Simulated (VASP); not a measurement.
# ZrB2: single point with r2SCAN

The system is ZrB2.

```
Zr B
1.0
     3.19340    0.00000    0.00000
    -1.59670    2.76556    0.00000
     0.00000    0.00000    3.45769
Zr B
1 2
Direct
  0.00000 0.00000 0.00000
  0.33333 0.66667 0.50000
  0.66667 0.33333 0.50000
```

* Program: VASP 6.6.1
* Task: single point
* Functional: r2SCAN
* Potentials or basis: VASP PAW PBE potentials, release 64 (Zr_sv, B)
* Cutoff: 550 eV
* k mesh: 12 × 12 × 10
* Occupations: gaussian, width 0.05 eV
* Spin: no spin polarisation
* Dipole correction: no
* Further INCAR settings: ALGO = Normal; EDIFF = 1e-06; NBANDS = 16

* Pressure: 2.2 GPa
* Band gap on the k mesh: zero (bands 9 and 10 overlap by 1.25 eV)

Stress tensor (GPa, compression positive):
```
-1.77  0.00  0.00
 0.00 -1.77  0.00
 0.00  0.00 10.21
```

Levels at points of the mesh, in eV from the Fermi level:
| k point | band 6 | band 7 | band 8 | band 9 | band 10 | band 11 | band 12 | band 13 |
| --- | --- | --- | --- | --- | --- | --- | --- | --- |
| (0.00, 0.00, 0.00) | -3.14 | -3.14 | -2.73 | -2.49 | 3.50 | 3.50 | 4.41 | 4.60 |
| (0.50, 0.00, 0.00) | -9.37 | -4.10 | -3.49 | -2.97 | 2.27 | 2.38 | 4.85 | 5.14 |
| (0.00, 0.00, 0.50) | -7.55 | -1.31 | -1.31 | -0.05 | -0.05 | 0.72 | 0.72 | 2.38 |
| (0.50, 0.00, 0.50) | -7.61 | -5.19 | -4.56 | -2.44 | 3.98 | 4.22 | 5.31 | 6.81 |

Run time: 2.7 min on 1 thread of Intel(R) Xeon(R) Processor (Emerald Rapids), with other jobs on the host, peak memory 0.19 GiB.

Caveat: the stress differs along the axes, from -2 to 10 GPa; the PAW data sets were made with another functional, which shifts forces and pressure a little.
